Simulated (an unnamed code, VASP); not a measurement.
AgBr in VASP and in the unnamed code

```xyz
2
Lattice="0.0000 2.8928 2.8928 2.8928 0.0000 2.8928 2.8928 2.8928 0.0000" Properties=species:S:1:pos:R:3 pbc="T T T"
Ag    0.0000    0.0000    0.0000
Br    2.8928    2.8928    2.8928
```

Alike in both runs: task single point; functional HF; k mesh 6 × 6 × 6; no spin polarisation.

|  | VASP | unnamed code |
| --- | --- | --- |
| version | VASP 6.6.1 | unnamed code |
| potentials or method | VASP PAW PBE potentials, release 64 (Ag, Br) | plane waves, PAW |
| plane-wave cutoff (eV) | 400 | 420 |
| occupations | gaussian, width 0.01 eV | fixed |
| valence electrons in the cell | 18 | 26 |

|  | VASP | unnamed code | unnamed code less VASP |
| --- | --- | --- | --- |
| gap on the k mesh at the Fermi level (eV) | 9.42 | 9.52 | +0.100 |
| pressure (GPa) | 8.3 | 8.9 | +0.58 |

VASP's potentials were made for PBE, not for HF. VASP's potentials hold 18 valence electrons a cell and the unnamed code's 26, so a difference there can come from the potentials and not from the codes. The unnamed code's warnings: stress exchange threshold loose, stress scf threshold loose.

Run times:

|  | VASP | unnamed code |
| --- | --- | --- |
| wall time | not given | 57 s |
| run on | 1 core | 2 threads |
| processor | Intel Xeon Platinum 8275CL (Skylake/Cascade Lake) | not recorded |
| launch command | `mpirun -np 1 vasp_std > vasp.out` | `dft run input.yaml --threads 2 --pin off --max-ram 4608MiB --backend cpu --events-out ev --progress --plain --runs-dir out` |

Each time is that of a single run on a host shared with other jobs, which can slow it. A run may also have computed things that aren't shown. The unnamed code was a development build.
